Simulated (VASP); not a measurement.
# SnTe in VASP: a series of runs

Aim: see how the results for SnTe move with the level of theory and the settings. Levels: HSE06, PBE+D3(BJ), PBE0. Tasks: single point.

Program: VASP 6.6.1. These are calculated values, not measurements. Logs are shortened: lines on timing, memory, paths and dates and some standing lists are left out, and cuts for length are marked.

### Step 1. The cell of the first run

Symmetry: F-43m, No. 216, cubic system. Conventional cell: a = 7.222 Å, b = 7.222 Å, c = 7.222 Å, α = 90.00°, β = 90.00°, γ = 90.00°. Within 4.1 Å of Te (site symmetry -43m) lie 4 Sn at 3.13 Å. Sn (site symmetry -43m) has 4 Te at 3.13 Å within 4.1 Å.

### Step 2. Single point, HSE06

The input, POSCAR:

```
SnTe
1.0
    0.0000000000      3.6111460000      3.6111460000
    3.6111460000      0.0000000000      3.6111460000
    3.6111460000      3.6111460000      0.0000000000
Te Sn
1 1
Direct
    0.2500000000      0.2500000000      0.2500000000
    0.0000000000      0.0000000000      0.0000000000
```

The input, INCAR.step1:

```
SYSTEM = SnTe
ALGO     = Normal         ! electronic algorithm
EDIFF    = 1E-5           ! SCF threshold, eV
ENCUT    = 520            ! plane-wave cutoff, eV
GGA      = PE             ! functional
ISIF     = 2              ! what is computed and relaxed
ISMEAR   = -1             ! smearing method
KPAR     = 2            
LASPH    = .TRUE.         ! aspherical terms in the spheres
LCHARG   = .FALSE.        ! write CHGCAR
LREAL    = .FALSE.        ! projectors in reciprocal space
LWAVE    = .TRUE.         ! write WAVECAR
NBANDS   = 17             ! bands
NELM     = 80             ! most SCF steps
PREC     = Accurate       ! precision mode
SIGMA    = 0.05           ! smearing width, eV
```

The input, INCAR.step2:

```
SYSTEM = SnTe
ALGO     = Normal         ! electronic algorithm
EDIFF    = 1E-6           ! SCF threshold, eV
ENCUT    = 520            ! plane-wave cutoff, eV
GGA      = PE             ! functional
HFSCREEN = 0.2079         ! screening, 1/A
ISIF     = 2              ! what is computed and relaxed
ISMEAR   = -1             ! smearing method
ISTART   = 1            
KPAR     = 2            
LASPH    = .TRUE.         ! aspherical terms in the spheres
LCHARG   = .FALSE.        ! write CHGCAR
LHFCALC  = .TRUE.         ! exact exchange
LREAL    = .FALSE.        ! projectors in reciprocal space
LWAVE    = .FALSE.        ! write WAVECAR
NBANDS   = 17             ! bands
NELM     = 80             ! most SCF steps
PREC     = Accurate       ! precision mode
PRECFOCK = Normal       
SIGMA    = 0.05           ! smearing width, eV
```

The input, KPOINTS:

```
k-points
0
G
  6 6 6
  0 0 0
```

Potentials or basis: VASP PAW PBE potentials, release 64 (Te, Sn_d).

Launch:

```bash
$ cat potpaw_PBE.64/Te/POTCAR potpaw_PBE.64/Sn_d/POTCAR > POTCAR
$ cp INCAR.step1 INCAR
$ mpirun -np 2 vasp_std > vasp.out
$ cp INCAR.step2 INCAR
$ mpirun -np 2 vasp_std > vasp.out
```

OUTCAR:

```text
SYSTEM = SnTe
   EDIFF = 1E-6
   ENCUT = 520
   GGA = PE
   HFSCREEN = 0.2079
   ISIF = 2
   ISMEAR = -1
   ISTART = 1
   LASPH = .TRUE.
   LHFCALC = .TRUE.
   LREAL = .FALSE.
   NELM = 80
   PREC = Accurate
   PRECFOCK = Normal

 ion  position               nearest neighbor table
   1  0.250  0.250  0.250-   2 3.13   2 3.13   2 3.13   2 3.13
   2  0.000  0.000  0.000-   1 3.13   1 3.13   1 3.13   1 3.13

  LATTYP: Found a face centered cubic cell.
 ALAT       =     7.2222920000

  Lattice vectors:

 A1 = (   0.0000000000,   3.6111460000,   3.6111460000)
 A2 = (   3.6111460000,   0.0000000000,   3.6111460000)
 A3 = (   3.6111460000,   3.6111460000,   0.0000000000)

Analysis of symmetry for initial positions (statically):
=====================================================================
 Subroutine PRICEL returns:
 Original cell was already a primitive cell.

 Routine SETGRP: Setting up the symmetry group for a
 face centered cubic supercell.

 Subroutine GETGRP returns: Found 24 space group operations
 (whereof 24 operations were pure point group operations)
 out of a pool of 48 trial point group operations.

The static configuration has the point symmetry T_d .

Analysis of symmetry for dynamics (positions and initial velocities):
=====================================================================
 Subroutine PRICEL returns:
 Original cell was already a primitive cell.

 Routine SETGRP: Setting up the symmetry group for a
 face centered cubic supercell.

 Subroutine GETGRP returns: Found 24 space group operations
 (whereof 24 operations were pure point group operations)
 out of a pool of 48 trial point group operations.

The dynamic configuration has the point symmetry T_d .

 Subroutine INISYM returns: Found 24 space group operations
 (whereof 24 operations are pure point group operations),
 and found     1 'primitive' translations

----------------------------------------------------------------------------------------

                                     Primitive cell

  volume of cell :      94.1814

  direct lattice vectors                    reciprocal lattice vectors
     0.000000000  3.611146000  3.611146000    -0.138460201  0.138460201  0.138460201
     3.611146000  0.000000000  3.611146000     0.138460201 -0.138460201  0.138460201
     3.611146000  3.611146000  0.000000000     0.138460201  0.138460201 -0.138460201

  length of vectors
     5.106931649  5.106931649  5.106931649     0.239820102  0.239820102  0.239820102

  position of ions in fractional coordinates (direct lattice)
     0.250000000  0.250000000  0.250000000
     0.000000000  0.000000000  0.000000000

  ion indices of the primitive-cell ions
   primitive index   ion index
                 1           1
                 2           2

----------------------------------------------------------------------------------------

 KPOINTS: k-points

Automatic generation of k-mesh.
 Grid dimensions read from file:
 generate k-points for:    6    6    6

 Generating k-lattice:

  Cartesian coordinates                     Fractional coordinates (reciprocal lattice)
    -0.023076700  0.023076700  0.023076700     0.166666667  0.000000000  0.000000000
     0.023076700 -0.023076700  0.023076700     0.000000000  0.166666667  0.000000000
     0.023076700  0.023076700 -0.023076700     0.000000000  0.000000000  0.166666667

  Length of vectors
     0.039970017  0.039970017  0.039970017

  Shift w.r.t. Gamma in fractional coordinates (k-lattice)
     0.000000000  0.000000000  0.000000000

 Subroutine IBZKPT returns following result:
 ===========================================

 Found     16 irreducible k-points:

 Following reciprocal coordinates:
            Coordinates               Weight
  0.000000  0.000000  0.000000      1.000000
  0.166667  0.000000  0.000000      8.000000
  0.333333  0.000000  0.000000      8.000000
  0.500000  0.000000  0.000000      4.000000
  0.166667  0.166667  0.000000      6.000000
  0.333333  0.166667  0.000000     24.000000
[... 8 lines left out ...]
 -0.333333  0.333333  0.166667     24.000000
 -0.333333  0.500000  0.166667     12.000000
   k-points           NKPTS =     16   k-points in BZ     NKDIM =    216   number of bands    NBANDS=     17
   number of dos      NEDOS =    301   number of ions     NIONS =      2
   total plane-waves  NPLWV =  64000
   dimension x,y,z NGX =    40 NGY =   40 NGZ =   40
   dimension x,y,z NGXF=    80 NGYF=   80 NGZF=   80
   ions per type =               1   1
   NGX,Y,Z   is equivalent  to a cutoff of  13.02, 13.02, 13.02 a.u.
   NGXF,Y,Z  is equivalent  to a cutoff of  26.04, 26.04, 26.04 a.u.
 SYSTEM =  SnTe
   PREC   = accura    normal or accurate (medium, high low for compatibility)
   ISTART =      1    job   : 0-new  1-cont  2-samecut
   ICHARG =      0    charge: 1-file 2-atom 10-const
   ISPIN  =      1    spin polarized calculation?
   LNONCOLLINEAR =      F non collinear calculations
   LSORBIT =      F    spin-orbit coupling
   LASPH  =      T    aspherical Exc in radial PAW
   ENCUT  =  520.0 eV  38.22 Ry    6.18 a.u.   9.50  9.50  9.50*2*pi/ulx,y,z
   NELM   =     80;   NELMIN=  2; NELMDL=  0     # of ELM steps
   EDIFF  = 0.1E-05   stopping-criterion for ELM
   LREAL  =      F    real-space projection
   EDIFFG = 0.1E-04   stopping-criterion for IOM
   NSW    =      0    number of steps for IOM
   IBRION =     -1    ionic relax: 0-MD 1-quasi-New 2-CG
   NFREE  =      0    steps in history (QN), initial steepest desc. (CG)
   ISIF   =      2    stress and relaxation
   ISYM   =      3    0-nonsym 1-usesym 2-fastsym
   POTIM  = 0.5000    time-step for ionic-motion
   TEBEG  =    0.0;   TEEND  =   0.0 temperature during run
   PSTRESS=    0.0 pullay stress
   NELECT =      20.0000    total number of electrons
   NUPDOWN=      -1.0000    fix difference up-down
   EMIN   =  10.00;   EMAX   =-10.00  energy-range for DOS
   EFERMI =   0.00;   METHOD = LEGACY
   ISMEAR =    -1;   SIGMA  =   0.05  broadening in eV -4-tet -1-fermi 0-gaus
   EFERMI_NEDOS =   21; number of points for ismear=-14 and -15
   IALGO  =     38    algorithm
   IMIX   =      1    mixing-type and parameters
     AMIX     =   0.40;   BMIX     =  1.00
     AMIX_MAG =   1.60;   BMIX_MAG =  1.00
  volume/ion in A,a.u.               =      47.09       317.78
  Fermi-wavevector in a.u.,A,eV,Ry     =   0.976704  1.845704 12.979296  0.953951
  Thomas-Fermi vector in A             =   2.107344
   LORBIT       =      0    0 simple, 1 ext, 2 COOP (PROOUT), +10 PAW based schemes
   GGA     = PE    functional components
   LHFCALC =     T    Hartree Fock is set to
   PRECFOCK=normal    Normal, Fast or Accurate (Low or Medium for compatibility)
   ENCUT4O =  -1.0   cutoff for four orbital integrals eV
   NKREDX  =     1    reduce k-point grid by
   NKREDY  =     1    reduce k-point grid by
   NKREDZ  =     1    reduce k-point grid by
   AEXX    =    0.2500 exact exchange contribution
   HFSCREEN=    0.2079 screening length (either q_TF or 0.3 A-1)
   HFSCREENC=   0.2079 screening length for correlation (either q_TF or 0.3 A-1)
   ENCUTFOCK=  -1.0 apply spherical cutoff to Coloumb kernel
   IVDW    =     0    specifies the selected vdW correction
   LEPSILON=     F    determine dielectric tensor
   LRPA    =     F    only Hartree local field effects (RPA)
 non-spin polarized calculation
  energy-cutoff  :      520.00
  volume of cell :       94.18
 maximum number of plane-waves:      2637
 NGX is ok and might be reduce to    40

 number of electron      19.9999999 magnetization

 Free energy of the ion-electron system (eV)
  ---------------------------------------------------
  ext. energy  EPLUGINS =         0.00000000
  ---------------------------------------------------
  free energy    TOTEN  =        -8.43280504 eV

  energy without entropy =       -8.43267134  energy(sigma->0) =       -8.43273819

 E-fermi :   3.1343     XC(G=0):  -6.2840

 val. band max:        2.8142802577   @ k =  -0.3333   0.5000   0.1667
 cond. band min:       3.3916113445   @ k =   0.5000   0.5000   0.0000
 fundamental gap:      0.5773310868
 Fermi energy:         3.1342739218

 k-point     1 :       0.0000    0.0000    0.0000
  band No.  band energies     occupation
      1     -21.1423      2.00000
      2     -21.1423      2.00000
      3     -21.1423      2.00000
      4     -21.1311      2.00000
      5     -21.1311      2.00000
      6      -9.7611      2.00000
[... 9 lines left out ...]
     16      10.0105      0.00000
     17      11.1779      0.00000

 k-point     2 :       0.1667    0.0000    0.0000
  band No.  band energies     occupation
      1     -21.1424      2.00000
      2     -21.1418      2.00000
      3     -21.1418      2.00000
      4     -21.1311      2.00000
      5     -21.1311      2.00000
      6      -9.6302      2.00000
[... 9 lines left out ...]
     16       9.4651      0.00000
     17      10.6547      0.00000

 k-point     3 :       0.3333    0.0000    0.0000
  band No.  band energies     occupation
      1     -21.1428      2.00000
      2     -21.1410      2.00000
      3     -21.1410      2.00000
      4     -21.1311      2.00000
      5     -21.1311      2.00000
      6      -9.3251      2.00000
[... 9 lines left out ...]
     16       9.6218      0.00000
     17      10.9557      0.00000

 k-point     4 :       0.5000    0.0000    0.0000
  band No.  band energies     occupation
      1     -21.1430      2.00000
      2     -21.1406      2.00000
      3     -21.1406      2.00000
      4     -21.1310      2.00000
      5     -21.1310      2.00000
      6      -9.1410      2.00000
[... 9 lines left out ...]
     16      10.5219      0.00000
     17      10.5219      0.00000
[... 183 lines left out ...]
      1     -21.1439      2.00000
      2     -21.1402      2.00000
      3     -21.1397      2.00000
      4     -21.1316      2.00000
      5     -21.1307      2.00000
      6      -9.0919      2.00000
[... 9 lines left out ...]
     16      10.9705      0.00000
     17      11.9884      0.00000

 k-point    15 :      -0.3333    0.3333    0.1667
  band No.  band energies     occupation
      1     -21.1439      2.00000
      2     -21.1401      2.00000
      3     -21.1393      2.00000
      4     -21.1315      2.00000
      5     -21.1308      2.00000
      6      -8.9538      2.00000
[... 9 lines left out ...]
     16      10.7673      0.00000
     17      11.8313      0.00000

 k-point    16 :      -0.3333    0.5000    0.1667
  band No.  band energies     occupation
      1     -21.1445      2.00000
      2     -21.1397      2.00000
      3     -21.1389      2.00000
      4     -21.1318      2.00000
      5     -21.1306      2.00000
      6      -8.8845      2.00000
[... 9 lines left out ...]
     16      11.5125      0.00000
     17      11.5699      0.00000

------------------------ aborting loop because EDIFF is reached ----------------------------------------

  FORCE on cell =-STRESS in cart. coord.  units (eV):
  Direction    XX          YY          ZZ          XY          YZ          ZX
  --------------------------------------------------------------------------------------
  -------------------------------------------------------------------------------------
  Total       -0.3660515     -0.3660515     -0.3660515      0.0000000      0.0000000      0.0000000
  in kB       -6.2271265     -6.2271265     -6.2271265      0.0000000      0.0000000      0.0000000
  external PRESSURE =      -6.2271265 kB  Pullay stress =       0.0000000 kB

 VOLUME and BASIS-vectors are now :
 -----------------------------------------------------------------------------
  energy-cutoff  :      520.00
  volume of cell :       94.18
      direct lattice vectors                 reciprocal lattice vectors
     0.000000000  3.611146000  3.611146000    -0.138460201  0.138460201  0.138460201
     3.611146000  0.000000000  3.611146000     0.138460201 -0.138460201  0.138460201
     3.611146000  3.611146000  0.000000000     0.138460201  0.138460201 -0.138460201

 POSITION                                       TOTAL-FORCE (eV/Angst)
 -----------------------------------------------------------------------------------
      1.80557      1.80557      1.80557         0.000000      0.000000      0.000000
      0.00000      0.00000      0.00000        -0.000000     -0.000000     -0.000000
 -----------------------------------------------------------------------------------
    total drift:                               -0.000007     -0.000012     -0.000011

  FREE ENERGIE OF THE ION-ELECTRON SYSTEM (eV)
  ---------------------------------------------------
  free  energy   TOTEN  =        -8.4328050447 eV

  energy  without entropy=       -8.4326713366  energy(sigma->0) =       -8.43273819
```

It took 56 min on 2 MPI ranks of Intel Xeon Platinum 8259CL at 2.50GHz (Skylake/Cascade Lake), shared host; peak memory 0.37 GiB.

What came out:

| Quantity | Value |
| --- | --- |
| Free energy | -8.4328 eV |
| Pressure | -0.6 GPa |
| Band gap on the k mesh | 0.58 eV (least direct gap 1.15 eV) |

Levels at points of the mesh, in eV from the valence-band top:
| k point | band 8 | band 9 | band 10 | band 11 | band 12 | band 13 |
| --- | --- | --- | --- | --- | --- | --- |
| (0.00, 0.00, 0.00) | -2.07 | -2.07 | -2.07 | 1.55 | 1.55 | 1.55 |
| (0.50, 0.00, 0.00) | -2.65 | -2.65 | -2.03 | 2.41 | 2.41 | 4.12 |
| (0.50, 0.50, 0.00) | -3.37 | -3.37 | -0.57 | 0.58 | 4.70 | 4.70 |

Caveat: the PAW data sets were made with another functional, which shifts forces and pressure a little; spin-orbit coupling is left out, which moves the levels of the heavy elements. A k mesh can miss the band edges.

### Step 3. Single point, PBE+D3(BJ), non-collinear spin, zero start, spin-orbit coupling (47.09 Å³/atom)

The input, INCAR:

```
SYSTEM = SnTe
PREC = Accurate
ENCUT = 520
EDIFF = 1E-6
ISMEAR = -5
SIGMA = 0.05
LREAL = .FALSE.
LASPH = .TRUE.
NELM = 150
ALGO = Normal
ISIF = 2
LWAVE = .FALSE.
LCHARG = .FALSE.
LNONCOLLINEAR = .TRUE.
MAGMOM = 0 0 0 0 0 0
LORBIT = 11
LSORBIT = .TRUE.
GGA_COMPAT = .FALSE.
LORBMOM = .TRUE.
GGA = PE
IVDW = 12
NBANDS = 32
```

The input, KPOINTS:

```
regular mesh
0
G
  5 5 5
  0 0 0
```

The input, POSCAR:

```
SnTe
1.0
    0.0000000000      3.6111460000      3.6111460000
    3.6111460000      0.0000000000      3.6111460000
    3.6111460000      3.6111460000      0.0000000000
Te Sn
1 1
Direct
    0.2488810000      0.2490910000      0.2530040000
   -0.0010650000      0.0075970000     -0.0042960000
```

Potentials or basis: VASP PAW PBE potentials, release 64 (Te, Sn_d).

Launch:

```bash
$ cat potpaw_PBE.64/Te/POTCAR potpaw_PBE.64/Sn_d/POTCAR > POTCAR
$ mpirun -np 1 vasp_ncl > vasp.out
```

It took 23 min on 1 thread of AMD EPYC 7R13, shared host; peak memory 0.88 GiB.

It converged, with:

| Quantity | Value |
| --- | --- |
| Free energy | -7.7638 eV |
| Pressure | -1.0 GPa |
| Largest force | 0.096 eV/Å |
| Net moment | 0.00 μB per cell |
| Valence electrons inside the program's atomic spheres | Te 3.36; Sn 12.06 |
| Dispersion energy per atom | -0.270 eV |

Forces on the atoms (eV/Å):
```
Te   0.007 -0.062  0.073
Sn  -0.007  0.062 -0.073
```

Stress tensor (GPa, compression positive):
```
-0.96  0.18 -0.15
 0.18 -0.96  0.02
-0.15  0.02 -0.96
```

Moments on the atoms (μB; x, y, z):
```
Te  0.00 0.00 0.00
Sn  0.00 0.00 0.00
```

(Continued in part 2 of 2.)
